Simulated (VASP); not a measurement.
# GaN in VASP: a series of runs

GaN is run at these levels: PBE; tasks: single point.

Program: VASP 6.6.1. These are calculated values, not measurements. Logs are shortened: lines on timing, memory, paths and dates and some standing lists are left out, and cuts for length are marked.

### 1 The cell of the first run

The cell holds a slab with vacuum, 2 atoms: a = 3.157 Å, b = 3.157 Å, c = 28.000 Å, α = 90.00°, β = 90.00°, γ = 120.00°.

### 2 Single point, PBE

The input, INCAR:

```
  PREC = Accurate
  ENCUT = 520
  EDIFF = 1E-6
  ISMEAR = 0
  SIGMA = 0.02
  LREAL = False
  LASPH = True
  NELM = 120
  ALGO = Normal
  ISIF = 2
  LWAVE = False
  LCHARG = False
  LDIPOL = True
  IDIPOL = 3
  DIPOL = 0.5 0.5 0.500
  GGA = PE
  NBANDS = 16
  GGA_COMPAT = False
  NELMDL = -8
```

The input, KPOINTS:

```
regular mesh
0
Gamma
  12 12 1
```

The input, POSCAR:

```
GaN
1.0
    3.1570000000      0.0000000000      0.0000000000
   -1.5785000000      2.7340421998      0.0000000000
    0.0000000000      0.0000000000     28.0000000000
Ga N
1 1
Direct
    0.3333333333      0.6666666667      0.5101964286
    0.6666666667      0.3333333333      0.4898035714
```

Potentials or basis: VASP PAW PBE potentials, release 64 (Ga_d, N).

On the command line:

```sh
cat potpaw_PBE.64/Ga_d/POTCAR potpaw_PBE.64/N/POTCAR > POTCAR
mpirun -np 1 vasp_std > vasp.out
```

OUTCAR:

```text
PREC = Accurate
   ENCUT = 520
   EDIFF = 1E-6
   ISMEAR = 0
   LREAL = False
   LASPH = True
   NELM = 120
   ISIF = 2
   GGA = PE
   NELMDL = -8

 ion  position               nearest neighbor table
   1  0.333  0.667  0.510-   2 1.91   2 1.91   2 1.91
   2  0.667  0.333  0.490-   1 1.91   1 1.91   1 1.91

  LATTYP: Found a hexagonal cell.
 ALAT       =     3.1570000000
 C/A-ratio  =     8.8691796009

  Lattice vectors:

 A1 = (   3.1570000000,   0.0000000000,   0.0000000000)
 A2 = (  -1.5785000000,   2.7340421998,   0.0000000000)
 A3 = (   0.0000000000,   0.0000000000,  28.0000000000)

Analysis of symmetry for initial positions (statically):
=====================================================================
 Subroutine PRICEL returns:
 Original cell was already a primitive cell.

 Routine SETGRP: Setting up the symmetry group for a
 hexagonal supercell.

 Subroutine GETGRP returns: Found  6 space group operations
 (whereof  6 operations were pure point group operations)
 out of a pool of 24 trial point group operations.

The static configuration has the point symmetry C_3v.

Analysis of symmetry for dynamics (positions and initial velocities):
=====================================================================
 Subroutine PRICEL returns:
 Original cell was already a primitive cell.

 Routine SETGRP: Setting up the symmetry group for a
 hexagonal supercell.

 Subroutine GETGRP returns: Found  6 space group operations
 (whereof  6 operations were pure point group operations)
 out of a pool of 24 trial point group operations.

The dynamic configuration has the point symmetry C_3v.

 Subroutine INISYM returns: Found  6 space group operations
 (whereof  6 operations are pure point group operations),
 and found     1 'primitive' translations

----------------------------------------------------------------------------------------

                                     Primitive cell

  volume of cell :     241.6784

  direct lattice vectors                    reciprocal lattice vectors
     3.157000000  0.000000000  0.000000000     0.316756414  0.182879401  0.000000000
    -1.578500000  2.734042200  0.000000000     0.000000000  0.365758802  0.000000000
     0.000000000  0.000000000 28.000000000     0.000000000  0.000000000  0.035714286

  length of vectors
     3.157000000  3.157000000 28.000000000     0.365758802  0.365758802  0.035714286

  position of ions in fractional coordinates (direct lattice)
     0.333333333  0.666666667  0.510196429
     0.666666667  0.333333333  0.489803571

  ion indices of the primitive-cell ions
   primitive index   ion index
                 1           1
                 2           2

----------------------------------------------------------------------------------------

 KPOINTS: regular mesh

Automatic generation of k-mesh.
 Grid dimensions read from file:
 generate k-points for:   12   12    1

 Generating k-lattice:

  Cartesian coordinates                     Fractional coordinates (reciprocal lattice)
     0.026396368  0.015239950  0.000000000     0.083333333  0.000000000  0.000000000
     0.000000000  0.030479900  0.000000000     0.000000000  0.083333333  0.000000000
     0.000000000  0.000000000  0.035714286     0.000000000  0.000000000  1.000000000

  Length of vectors
     0.030479900  0.030479900  0.035714286

  Shift w.r.t. Gamma in fractional coordinates (k-lattice)
     0.000000000  0.000000000  0.000000000

 Subroutine IBZKPT returns following result:
 ===========================================

 Found     19 irreducible k-points:

 Following reciprocal coordinates:
            Coordinates               Weight
  0.000000  0.000000  0.000000      1.000000
  0.083333  0.000000  0.000000      6.000000
  0.166667 -0.000000  0.000000      6.000000
  0.250000  0.000000  0.000000      6.000000
  0.333333  0.000000  0.000000      6.000000
  0.416667 -0.000000  0.000000      6.000000
[... 11 lines left out ...]
  0.333333  0.250000  0.000000     12.000000
  0.333333  0.333333  0.000000      2.000000
   k-points           NKPTS =     19   k-points in BZ     NKDIM =     19   number of bands    NBANDS=     16
   number of dos      NEDOS =    301   number of ions     NIONS =      2
   total plane-waves  NPLWV = 120960
   dimension x,y,z NGX =    24 NGY =   24 NGZ =  210
   dimension x,y,z NGXF=    48 NGYF=   48 NGZF=  420
   ions per type =               1   1
   NGX,Y,Z   is equivalent  to a cutoff of  12.64, 12.64, 12.47 a.u.
   NGXF,Y,Z  is equivalent  to a cutoff of  25.28, 25.28, 24.94 a.u.
 SYSTEM =  unknown system
   PREC   = accura    normal or accurate (medium, high low for compatibility)
   ISTART =      0    job   : 0-new  1-cont  2-samecut
   ICHARG =      2    charge: 1-file 2-atom 10-const
   ISPIN  =      1    spin polarized calculation?
   LNONCOLLINEAR =      F non collinear calculations
   LSORBIT =      F    spin-orbit coupling
   LASPH  =      T    aspherical Exc in radial PAW
   ENCUT  =  520.0 eV  38.22 Ry    6.18 a.u.   5.87  5.87 52.06*2*pi/ulx,y,z
   NELM   =    120;   NELMIN=  2; NELMDL= -8     # of ELM steps
   EDIFF  = 0.1E-05   stopping-criterion for ELM
   LREAL  =      F    real-space projection
   EDIFFG = 0.1E-04   stopping-criterion for IOM
   NSW    =      0    number of steps for IOM
   IBRION =     -1    ionic relax: 0-MD 1-quasi-New 2-CG
   NFREE  =      0    steps in history (QN), initial steepest desc. (CG)
   ISIF   =      2    stress and relaxation
   ISYM   =      2    0-nonsym 1-usesym 2-fastsym
   POTIM  = 0.5000    time-step for ionic-motion
   TEBEG  =    0.0;   TEEND  =   0.0 temperature during run
   PSTRESS=    0.0 pullay stress
   NELECT =      18.0000    total number of electrons
   NUPDOWN=      -1.0000    fix difference up-down
   EMIN   =  10.00;   EMAX   =-10.00  energy-range for DOS
   EFERMI =   0.00;   METHOD = LEGACY
   ISMEAR =     0;   SIGMA  =   0.02  broadening in eV -4-tet -1-fermi 0-gaus
   EFERMI_NEDOS =   21; number of points for ismear=-14 and -15
   IALGO  =     38    algorithm
   IMIX   =      4    mixing-type and parameters
     AMIX     =   0.40;   BMIX     =  1.00
     AMIX_MAG =   1.60;   BMIX_MAG =  1.00
  volume/ion in A,a.u.               =     120.84       815.46
  Fermi-wavevector in a.u.,A,eV,Ry     =   0.688789  1.301623  6.455022  0.474431
  Thomas-Fermi vector in A             =   1.769690
   LORBIT       =      0    0 simple, 1 ext, 2 COOP (PROOUT), +10 PAW based schemes
   GGA     = PE    functional components
   LHFCALC =     F    Hartree Fock is set to
   AEXX    =    0.0000 exact exchange contribution
   IVDW    =     0    specifies the selected vdW correction
   LEPSILON=     F    determine dielectric tensor
   LRPA    =     F    only Hartree local field effects (RPA)
 non-spin polarized calculation
 Gauss-broadening in eV      SIGMA  =   0.02
  energy-cutoff  :      520.00
  volume of cell :      241.68
 maximum number of plane-waves:      6540
 NGX is ok and might be reduce to    24
   NGX = 11   NGY = 11   NGZ =105

 number of electron      18.0000009 magnetization

 dipolmoment           0.000000      0.000000     -0.138749 electrons x Angstroem

 Free energy of the ion-electron system (eV)
  ---------------------------------------------------
  ext. energy  EPLUGINS =         0.00000000
  ---------------------------------------------------
  free energy    TOTEN  =       -10.81964723 eV

  energy without entropy =      -10.81964723  energy(sigma->0) =      -10.81964723

 E-fermi :  -4.2561     XC(G=0):  -1.6572

 val. band max:       -4.3481308675   @ k =   0.0000   0.0000   0.0000
 cond. band min:      -2.8867210779   @ k =   0.0000   0.0000   0.0000
 fundamental gap:      1.4614097896
 Fermi energy:        -4.2560640262

 k-point     1 :       0.0000    0.0000    0.0000
  band No.  band energies     occupation
      1     -19.3606      2.00000
      2     -17.7880      2.00000
      3     -17.7880      2.00000
      4     -17.5849      2.00000
      5     -17.5849      2.00000
      6     -17.1920      2.00000
[... 8 lines left out ...]
     15       2.2662      0.00000
     16       2.5515      0.00000

 k-point     2 :       0.0833    0.0000    0.0000
  band No.  band energies     occupation
      1     -19.3173      2.00000
      2     -17.7947      2.00000
      3     -17.7773      2.00000
      4     -17.5913      2.00000
      5     -17.5815      2.00000
      6     -17.1397      2.00000
[... 8 lines left out ...]
     15       2.3947      0.00000
     16       2.6914      0.00000

 k-point     3 :       0.1667   -0.0000    0.0000
  band No.  band energies     occupation
      1     -19.2094      2.00000
      2     -17.8022      2.00000
      3     -17.7516      2.00000
      4     -17.6076      2.00000
      5     -17.5682      2.00000
      6     -16.9798      2.00000
[... 8 lines left out ...]
     15       2.7549      0.00000
     16       3.0954      0.00000

 k-point     4 :       0.2500    0.0000    0.0000
  band No.  band energies     occupation
      1     -19.0912      2.00000
      2     -17.7942      2.00000
      3     -17.7268      2.00000
      4     -17.6262      2.00000
      5     -17.5384      2.00000
      6     -16.6994      2.00000
[... 8 lines left out ...]
     15       3.2957      0.00000
     16       3.5754      0.00000

 k-point     5 :       0.3333    0.0000    0.0000
  band No.  band energies     occupation
      1     -19.0094      2.00000
      2     -17.7779      2.00000
      3     -17.7134      2.00000
      4     -17.6364      2.00000
      5     -17.4957      2.00000
      6     -16.3064      2.00000
[... 8 lines left out ...]
     15       4.0574      0.00000
     16       4.2667      0.00000

 k-point     6 :       0.4167   -0.0000    0.0000
  band No.  band energies     occupation
      1     -18.9711      2.00000
      2     -17.7696      2.00000
      3     -17.7089      2.00000
      4     -17.6348      2.00000
      5     -17.4580      2.00000
      6     -15.9063      2.00000
[... 8 lines left out ...]
     15       4.7704      0.00000
     16       5.2262      0.00000

 k-point     7 :       0.5000    0.0000    0.0000
  band No.  band energies     occupation
      1     -18.9611      2.00000
      2     -17.7684      2.00000
      3     -17.7080      2.00000
      4     -17.6319      2.00000
      5     -17.4433      2.00000
      6     -15.7238      2.00000
[... 8 lines left out ...]
     15       4.8894      0.00000
     16       5.2780      0.00000

 k-point     8 :       0.0833    0.0833    0.0000
  band No.  band energies     occupation
      1     -19.2417      2.00000
      2     -17.8022      2.00000
      3     -17.7587      2.00000
      4     -17.6020      2.00000
      5     -17.5738      2.00000
      6     -17.0334      2.00000
[... 8 lines left out ...]
     15       2.6390      0.00000
     16       2.9713      0.00000

 k-point     9 :       0.1667    0.0833    0.0000
  band No.  band energies     occupation
      1     -19.1295      2.00000
      2     -17.8013      2.00000
      3     -17.7348      2.00000
      4     -17.6184      2.00000
      5     -17.5530      2.00000
      6     -16.8106      2.00000
[... 8 lines left out ...]
     15       3.0865      0.00000
     16       3.4930      0.00000
[... 77 lines left out ...]
 k-point    14 :       0.2500    0.1667    0.0000
  band No.  band energies     occupation
      1     -18.9780      2.00000
      2     -17.7709      2.00000
      3     -17.7233      2.00000
      4     -17.6373      2.00000
      5     -17.4998      2.00000
      6     -16.1138      2.00000
[... 8 lines left out ...]
     15       3.9915      0.00000
     16       4.6167      0.00000

 k-point    15 :       0.3333    0.1667    0.0000
  band No.  band energies     occupation
      1     -18.9458      2.00000
      2     -17.7542      2.00000
      3     -17.7265      2.00000
      4     -17.6372      2.00000
      5     -17.4807      2.00000
      6     -15.7274      2.00000
[... 8 lines left out ...]
     15       4.8429      0.00000
     16       5.3274      0.00000

 k-point    16 :       0.4167    0.1667    0.0000
  band No.  band energies     occupation
      1     -18.9368      2.00000
      2     -17.7483      2.00000
      3     -17.7287      2.00000
      4     -17.6349      2.00000
      5     -17.4742      2.00000
      6     -15.5574      2.00000
[... 8 lines left out ...]
     15       5.1903      0.00000
     16       5.3700      0.00000

 k-point    17 :       0.2500    0.2500    0.0000
  band No.  band energies     occupation
      1     -18.9406      2.00000
      2     -17.7536      2.00000
      3     -17.7271      2.00000
      4     -17.6410      2.00000
      5     -17.4926      2.00000
      6     -15.7286      2.00000
[... 8 lines left out ...]
     15       4.6139      0.00000
     16       5.3840      0.00000

 k-point    18 :       0.3333    0.2500    0.0000
  band No.  band energies     occupation
      1     -18.9229      2.00000
      2     -17.7466      2.00000
      3     -17.7243      2.00000
      4     -17.6413      2.00000
      5     -17.4931      2.00000
      6     -15.4596      2.00000
[... 8 lines left out ...]
     15       5.3066      0.00000
     16       5.9885      0.00000

 k-point    19 :       0.3333    0.3333    0.0000
  band No.  band energies     occupation
      1     -18.9146      2.00000
      2     -17.7493      2.00000
      3     -17.7147      2.00000
      4     -17.6445      2.00000
      5     -17.5006      2.00000
      6     -15.3536      2.00000
[... 8 lines left out ...]
     15       6.0377      0.00000
     16       6.2874      0.00000

------------------------ aborting loop because EDIFF is reached ----------------------------------------

 vacuum level on the upper side and lower side of the slab       (xc-potential included)        -1.433         1.420

  FORCE on cell =-STRESS in cart. coord.  units (eV):
  Direction    XX          YY          ZZ          XY          YZ          ZX
  --------------------------------------------------------------------------------------
  -------------------------------------------------------------------------------------
  Total        0.4059810      0.4059810     -1.3720562     -0.0000000      0.0000000     -0.0000000
  in kB        2.6914011      2.6914011     -9.0958789     -0.0000000      0.0000000     -0.0000000
  external PRESSURE =      -1.2376923 kB  Pullay stress =       0.0000000 kB

 VOLUME and BASIS-vectors are now :
 -----------------------------------------------------------------------------
  energy-cutoff  :      520.00
  volume of cell :      241.68
      direct lattice vectors                 reciprocal lattice vectors
     3.157000000  0.000000000  0.000000000     0.316756414  0.182879401  0.000000000
    -1.578500000  2.734042200  0.000000000     0.000000000  0.365758802  0.000000000
     0.000000000  0.000000000 28.000000000     0.000000000  0.000000000  0.035714286

 POSITION                                       TOTAL-FORCE (eV/Angst)
 -----------------------------------------------------------------------------------
     -0.00000      1.82269     14.28550        -0.000000     -0.000000     -2.392126
      1.57850      0.91135     13.71450         0.000000      0.000000      2.392126
 -----------------------------------------------------------------------------------
    total drift:                               -0.000000     -0.000000     -0.000055

  FREE ENERGIE OF THE ION-ELECTRON SYSTEM (eV)
  ---------------------------------------------------
  free  energy   TOTEN  =       -10.8196472318 eV

  energy  without entropy=      -10.8196472318  energy(sigma->0) =      -10.81964723

 vacuum level on the upper side and lower side of the slab        -0.481         2.430
```

Run time: 1.8 min. Hardware: 1 thread of Intel Xeon (Emerald Rapids), shared host; peak memory 0.34 GiB.

What came out:

- Free energy: -10.8196 eV
- Largest force: 2.392 eV/Å
- Band gap on the k mesh: 1.46 eV

Forces in eV/Å, atoms in the order of the input:
```
Ga   0.000  0.000 -2.392
N    0.000  0.000  2.392
```

Levels at points of the mesh, in eV from the valence-band top:
| k point | band 5 | band 6 | band 7 | band 8 | band 9 | band 10 | band 11 | band 12 | band 13 | band 14 |
| --- | --- | --- | --- | --- | --- | --- | --- | --- | --- | --- |
| (0.00, 0.00, 0.00) | -13.24 | -12.84 | -3.52 | 0.00 | 0.00 | 1.46 | 3.71 | 4.22 | 5.02 | 5.96 |
| (0.50, 0.00, 0.00) | -13.10 | -11.38 | -5.81 | -1.52 | -0.90 | 2.69 | 5.12 | 7.87 | 8.64 | 9.06 |

[end of part 1 of 2]
